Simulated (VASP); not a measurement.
# WSe2 in VASP: a series of runs

Runs on WSe2. Level: PBEsol. Tasks: single point.

All numbers are computed with VASP 6.6.1; they aren't measurements. Logs are shortened: lines on timing, memory, paths and dates and some standing lists are left out, and cuts for length are marked.

### 1 The cell of the first run

The cell holds a slab with vacuum, 3 atoms: a = 3.270 Å, b = 3.173 Å, c = 16.661 Å, α = 90.00°, β = 90.00°, γ = 121.02°.

### 2 Single point, PBEsol (strain -0.0400 x Voigt [0, 1, 0, 0, 0, 0])

Contents of INCAR:

```
SYSTEM = WSe2
ALGO = Normal
EDIFF = 1E-6
ENCUT = 520
GGA = PS
ISIF = 2
ISMEAR = 0
LASPH = .True.
LCHARG = .True.
LELF = .True.
LREAL = .False.
LVHAR = .True.
LWAVE = .False.
NBANDS = 20
NELM = 80
PREC = Accurate
SIGMA = 0.05
```

Contents of KPOINTS:

```
k-points
0
Gamma
  12 12 2
  0 0 0
```

Contents of POSCAR:

```
WSe2
1.0
    3.2702526784      0.0000000000      0.0000000000
   -1.6351263392      2.7188370204      0.0000000000
    0.0000000000      0.0000000000     16.6612169706
W Se
1 2
Direct
    0.0000000000      0.0000000000      0.0000000000
    0.3333333333      0.6666666667      0.1003992721
    0.3333333333      0.6666666667      0.8996007279
```

Potentials or basis: VASP PAW PBE potentials, release 64 (W_sv, Se).

Launch:

```sh
$ cat potpaw_PBE.64/W_sv/POTCAR potpaw_PBE.64/Se/POTCAR > POTCAR
$ mpirun -np 1 vasp_std > vasp.out
```

OUTCAR:

```text
SYSTEM = WSe2
   EDIFF = 1E-6
   ENCUT = 520
   GGA = PS
   ISIF = 2
   ISMEAR = 0
   LASPH = .True.
   LREAL = .False.
   NELM = 80
   PREC = Accurate

 ion  position               nearest neighbor table
   1  0.000  0.000  0.000-   2 2.47   3 2.47   2 2.51   3 2.51   2 2.51   3 2.51
   2  0.333  0.667  0.100-   1 2.47   1 2.51   1 2.51
   3  0.333  0.667  0.900-   1 2.47   1 2.51   1 2.51

  Warning from LATTYP: Monoclinic adjustment (A1->A3, A2->A1, A3->A2)!
  LATTYP: Found a base centered orthorhombic cell.
 ALAT       =     3.2702526784
 B/A-ratio  =     1.6627687752
 C/A-ratio  =     5.0947797033

  Lattice vectors:

 A1 = (   1.6351263392,  -2.7188370204,   0.0000000000)
 A2 = (   1.6351263392,   2.7188370204,   0.0000000000)
 A3 = (   0.0000000000,   0.0000000000,  16.6612169706)

Analysis of symmetry for initial positions (statically):
=====================================================================
 Subroutine PRICEL returns:
 Original cell was already a primitive cell.

 Routine SETGRP: Setting up the symmetry group for a
 base centered orthorhombic supercell.

 Subroutine GETGRP returns: Found  4 space group operations
 (whereof  4 operations were pure point group operations)
 out of a pool of  8 trial point group operations.

The static configuration has the point symmetry C_2v.

Analysis of symmetry for dynamics (positions and initial velocities):
=====================================================================
 Subroutine PRICEL returns:
 Original cell was already a primitive cell.

 Routine SETGRP: Setting up the symmetry group for a
 base centered orthorhombic supercell.

 Subroutine GETGRP returns: Found  4 space group operations
 (whereof  4 operations were pure point group operations)
 out of a pool of  8 trial point group operations.

The dynamic configuration has the point symmetry C_2v.

 Subroutine INISYM returns: Found  4 space group operations
 (whereof  4 operations are pure point group operations),
 and found     1 'primitive' translations

----------------------------------------------------------------------------------------

                                     Primitive cell

  volume of cell :     148.1396

  direct lattice vectors                    reciprocal lattice vectors
     3.270252678  0.000000000  0.000000000     0.305786769  0.183902160  0.000000000
    -1.635126339  2.718837020  0.000000000     0.000000000  0.367804319  0.000000000
     0.000000000  0.000000000 16.661216971     0.000000000  0.000000000  0.060019625

  length of vectors
     3.270252678  3.172650767 16.661216971     0.356827062  0.367804319  0.060019625

  position of ions in fractional coordinates (direct lattice)
     0.000000000  0.000000000  0.000000000
     0.333333333  0.666666667  0.100399272
     0.333333333  0.666666667  0.899600728

  ion indices of the primitive-cell ions
   primitive index   ion index
                 1           1
                 2           2
                 3           3

----------------------------------------------------------------------------------------

 KPOINTS: k-points

Automatic generation of k-mesh.
 Grid dimensions read from file:
 generate k-points for:   12   12    2

 Generating k-lattice:

  Cartesian coordinates                     Fractional coordinates (reciprocal lattice)
     0.025482231  0.015325180  0.000000000     0.083333333  0.000000000  0.000000000
     0.000000000  0.030650360  0.000000000     0.000000000  0.083333333  0.000000000
     0.000000000  0.000000000  0.030009813     0.000000000  0.000000000  0.500000000

  Length of vectors
     0.029735589  0.030650360  0.030009813

  Shift w.r.t. Gamma in fractional coordinates (k-lattice)
     0.000000000  0.000000000  0.000000000

 Subroutine IBZKPT returns following result:
 ===========================================

 Found     86 irreducible k-points:

 Following reciprocal coordinates:
            Coordinates               Weight
  0.000000  0.000000  0.000000      1.000000
  0.083333  0.000000  0.000000      4.000000
  0.166667  0.000000  0.000000      4.000000
  0.250000  0.000000  0.000000      4.000000
  0.333333  0.000000  0.000000      4.000000
  0.416667  0.000000  0.000000      4.000000
[... 16 lines left out ...]
  0.333333  0.166667  0.000000      4.000000
  0.416667  0.166667  0.000000      4.000000
 [... further k-points ...]
   k-points           NKPTS =     86   k-points in BZ     NKDIM =     86   number of bands    NBANDS=     20
   number of dos      NEDOS =    301   number of ions     NIONS =      3
   total plane-waves  NPLWV =  72576
   dimension x,y,z NGX =    24 NGY =   24 NGZ =  126
   dimension x,y,z NGXF=    48 NGYF=   48 NGZF=  252
   ions per type =               1   2
   NGX,Y,Z   is equivalent  to a cutoff of  12.20, 12.58, 12.57 a.u.
   NGXF,Y,Z  is equivalent  to a cutoff of  24.40, 25.15, 25.14 a.u.
 SYSTEM =  WSe2
   PREC   = accura    normal or accurate (medium, high low for compatibility)
   ISTART =      0    job   : 0-new  1-cont  2-samecut
   ICHARG =      2    charge: 1-file 2-atom 10-const
   ISPIN  =      1    spin polarized calculation?
   LNONCOLLINEAR =      F non collinear calculations
   LSORBIT =      F    spin-orbit coupling
   LASPH  =      T    aspherical Exc in radial PAW
   ENCUT  =  520.0 eV  38.22 Ry    6.18 a.u.   6.08  5.90 30.98*2*pi/ulx,y,z
   NELM   =     80;   NELMIN=  2; NELMDL= -5     # of ELM steps
   EDIFF  = 0.1E-05   stopping-criterion for ELM
   LREAL  =      F    real-space projection
   EDIFFG = 0.1E-04   stopping-criterion for IOM
   NSW    =      0    number of steps for IOM
   IBRION =     -1    ionic relax: 0-MD 1-quasi-New 2-CG
   NFREE  =      0    steps in history (QN), initial steepest desc. (CG)
   ISIF   =      2    stress and relaxation
   ISYM   =      2    0-nonsym 1-usesym 2-fastsym
   POTIM  = 0.5000    time-step for ionic-motion
   TEBEG  =    0.0;   TEEND  =   0.0 temperature during run
   PSTRESS=    0.0 pullay stress
   NELECT =      26.0000    total number of electrons
   NUPDOWN=      -1.0000    fix difference up-down
   EMIN   =  10.00;   EMAX   =-10.00  energy-range for DOS
   EFERMI =   0.00;   METHOD = LEGACY
   ISMEAR =     0;   SIGMA  =   0.05  broadening in eV -4-tet -1-fermi 0-gaus
   EFERMI_NEDOS =   21; number of points for ismear=-14 and -15
   IALGO  =     38    algorithm
   IMIX   =      4    mixing-type and parameters
     AMIX     =   0.40;   BMIX     =  1.00
     AMIX_MAG =   1.60;   BMIX_MAG =  1.00
  volume/ion in A,a.u.               =      49.38       333.23
  Fermi-wavevector in a.u.,A,eV,Ry     =   0.916591  1.732106 11.430784  0.840139
  Thomas-Fermi vector in A             =   2.041464
   LORBIT       =      0    0 simple, 1 ext, 2 COOP (PROOUT), +10 PAW based schemes
   GGA     = PS    functional components
   LHFCALC =     F    Hartree Fock is set to
   AEXX    =    0.0000 exact exchange contribution
   IVDW    =     0    specifies the selected vdW correction
   LEPSILON=     F    determine dielectric tensor
   LRPA    =     F    only Hartree local field effects (RPA)
 non-spin polarized calculation
 Gauss-broadening in eV      SIGMA  =   0.05
  energy-cutoff  :      520.00
  volume of cell :      148.14
 maximum number of plane-waves:      4028
   NGX = 13   NGY = 11   NGZ = 61

 number of electron      26.0000001 magnetization

 Free energy of the ion-electron system (eV)
  ---------------------------------------------------
  ext. energy  EPLUGINS =         0.00000000
  ---------------------------------------------------
  free energy    TOTEN  =       -23.14730765 eV

  energy without entropy =      -23.14730765  energy(sigma->0) =      -23.14730765

 E-fermi :  -0.3571     XC(G=0):  -4.9340

 val. band max:       -0.6191964032   @ k =   0.3333   0.3333   0.0000
 cond. band min:       1.0393492480   @ k =   0.1667   0.1667   0.0000
 fundamental gap:      1.6585456512
 Fermi energy:        -0.3571102665

 k-point     1 :       0.0000    0.0000    0.0000
  band No.  band energies     occupation
      1     -74.4490      2.00000
      2     -38.7811      2.00000
      3     -38.5903      2.00000
      4     -38.5258      2.00000
      5     -15.8021      2.00000
      6     -14.4463      2.00000
[... 12 lines left out ...]
     19       4.3319      0.00000
     20       4.8509      0.00000

 k-point     2 :       0.0833    0.0000    0.0000
  band No.  band energies     occupation
      1     -74.4480      2.00000
      2     -38.7771      2.00000
      3     -38.6064      2.00000
      4     -38.5352      2.00000
      5     -15.6867      2.00000
      6     -14.3888      2.00000
[... 12 lines left out ...]
     19       4.4784      0.00000
     20       5.2497      0.00000

 k-point     3 :       0.1667    0.0000    0.0000
  band No.  band energies     occupation
      1     -74.4453      2.00000
      2     -38.7660      2.00000
      3     -38.6563      2.00000
      4     -38.5544      2.00000
      5     -15.3550      2.00000
      6     -14.2240      2.00000
[... 12 lines left out ...]
     19       4.8896      0.00000
     20       5.8169      0.00000

 k-point     4 :       0.2500    0.0000    0.0000
  band No.  band energies     occupation
      1     -74.4416      2.00000
      2     -38.7510      2.00000
      3     -38.7298      2.00000
      4     -38.5744      2.00000
      5     -14.8526      2.00000
      6     -13.9773      2.00000
[... 12 lines left out ...]
     19       5.5062      0.00000
     20       6.2622      0.00000

 k-point     5 :       0.3333    0.0000    0.0000
  band No.  band energies     occupation
      1     -74.4379      2.00000
      2     -38.8044      2.00000
      3     -38.7359      2.00000
      4     -38.5922      2.00000
      5     -14.2668      2.00000
      6     -13.6986      2.00000
[... 12 lines left out ...]
     19       6.1131      0.00000
     20       6.1430      0.00000

 k-point     6 :       0.4167    0.0000    0.0000
  band No.  band energies     occupation
      1     -74.4352      2.00000
      2     -38.8589      2.00000
      3     -38.7248      2.00000
      4     -38.6046      2.00000
      5     -13.7530      2.00000
      6     -13.4673      2.00000
[... 12 lines left out ...]
     19       6.4013      0.00000
     20       6.4509      0.00000

 k-point     7 :       0.5000    0.0000    0.0000
  band No.  band energies     occupation
      1     -74.4343      2.00000
      2     -38.8787      2.00000
      3     -38.7207      2.00000
      4     -38.6091      2.00000
      5     -13.5372      2.00000
      6     -13.3753      2.00000
[... 12 lines left out ...]
     19       6.6149      0.00000
     20       6.6957      0.00000
[... 277 lines left out ...]
 k-point    20 :       0.0833    0.1667    0.0000
  band No.  band energies     occupation
      1     -74.4419      2.00000
      2     -38.7535      2.00000
      3     -38.6757      2.00000
      4     -38.6136      2.00000
      5     -14.9942      2.00000
      6     -14.0288      2.00000
[... 12 lines left out ...]
     19       5.3336      0.00000
     20       6.2118      0.00000

 k-point    21 :       0.1667    0.1667    0.0000
  band No.  band energies     occupation
      1     -74.4386      2.00000
      2     -38.7453      2.00000
      3     -38.7402      2.00000
      4     -38.6263      2.00000
      5     -14.5153      2.00000
      6     -13.7908      2.00000
[... 12 lines left out ...]
     19       5.9619      0.00000
     20       6.8170      0.00000

 k-point    22 :       0.2500    0.1667    0.0000
  band No.  band energies     occupation
      1     -74.4355      2.00000
      2     -38.8055      2.00000
      3     -38.7273      2.00000
      4     -38.6441      2.00000
      5     -13.9735      2.00000
      6     -13.5312      2.00000
[... 12 lines left out ...]
     19       6.3933      0.00000
     20       6.6759      0.00000

 k-point    23 :       0.3333    0.1667    0.0000
  band No.  band energies     occupation
      1     -74.4335      2.00000
      2     -38.8436      2.00000
      3     -38.7185      2.00000
      4     -38.6592      2.00000
      5     -13.5235      2.00000
      6     -13.3270      2.00000
[... 12 lines left out ...]
     19       7.1598      0.00000
     20       7.3452      0.00000

 k-point    24 :       0.4167    0.1667    0.0000
  band No.  band energies     occupation
      1     -74.4330      2.00000
      2     -38.8531      2.00000
      3     -38.7161      2.00000
      4     -38.6643      2.00000
      5     -13.3645      2.00000
      6     -13.2618      2.00000
[... 12 lines left out ...]
     19       7.6523      0.00000
     20       7.7831      0.00000

 [... further k-points ...]

------------------------ aborting loop because EDIFF is reached ----------------------------------------

  FORCE on cell =-STRESS in cart. coord.  units (eV):
  Direction    XX          YY          ZZ          XY          YZ          ZX
  --------------------------------------------------------------------------------------
  -------------------------------------------------------------------------------------
  Total        1.2183104      4.2481577      1.8365896      0.0000000      0.0000000      0.0000000
  in kB       13.1764165     45.9451854     19.8633044      0.0000000      0.0000000      0.0000000
  external PRESSURE =      26.3283021 kB  Pullay stress =       0.0000000 kB

 VOLUME and BASIS-vectors are now :
 -----------------------------------------------------------------------------
  energy-cutoff  :      520.00
  volume of cell :      148.14
      direct lattice vectors                 reciprocal lattice vectors
     3.270252678  0.000000000  0.000000000     0.305786769  0.183902160  0.000000000
    -1.635126339  2.718837020  0.000000000     0.000000000  0.367804319  0.000000000
     0.000000000  0.000000000 16.661216971     0.000000000  0.000000000  0.060019625

 POSITION                                       TOTAL-FORCE (eV/Angst)
 -----------------------------------------------------------------------------------
      0.00000      0.00000      0.00000        -0.000000     -0.391349      0.000000
     -0.00000      1.81256      1.67277         0.000000      0.195674      0.552398
     -0.00000      1.81256     14.98844         0.000000      0.195674     -0.552398
 -----------------------------------------------------------------------------------
    total drift:                                0.000000      0.000003      0.000000

  FREE ENERGIE OF THE ION-ELECTRON SYSTEM (eV)
  ---------------------------------------------------
  free  energy   TOTEN  =       -23.1473076470 eV

  energy  without entropy=      -23.1473076470  energy(sigma->0) =      -23.14730765
```

Wall time 9.5 min (1 thread of Intel Xeon 8259CL, shared host); peak memory 0.42 GiB.

Results:

| Item | Value |
| --- | --- |
| Free energy | -23.1473 eV |
| Largest force | 0.586 eV/Å |
| Band gap on the k mesh | 1.66 eV (least direct gap 1.92 eV) |

Forces in eV/Å, atoms in the order of the input:
```
W    0.000 -0.391  0.000
Se   0.000  0.196  0.552
Se   0.000  0.196 -0.552
```

Caveat: the cell differs from its parent crystal (strain -0.0400 x Voigt [0, 1, 0, 0, 0, 0]); there is no dipole correction, which matters where the two faces differ; the PAW data sets were made with another functional, which shifts forces and pressure a little; spin-orbit coupling is left out, which moves the levels of the heavy elements.

(Part 1 of 2 ends here.)
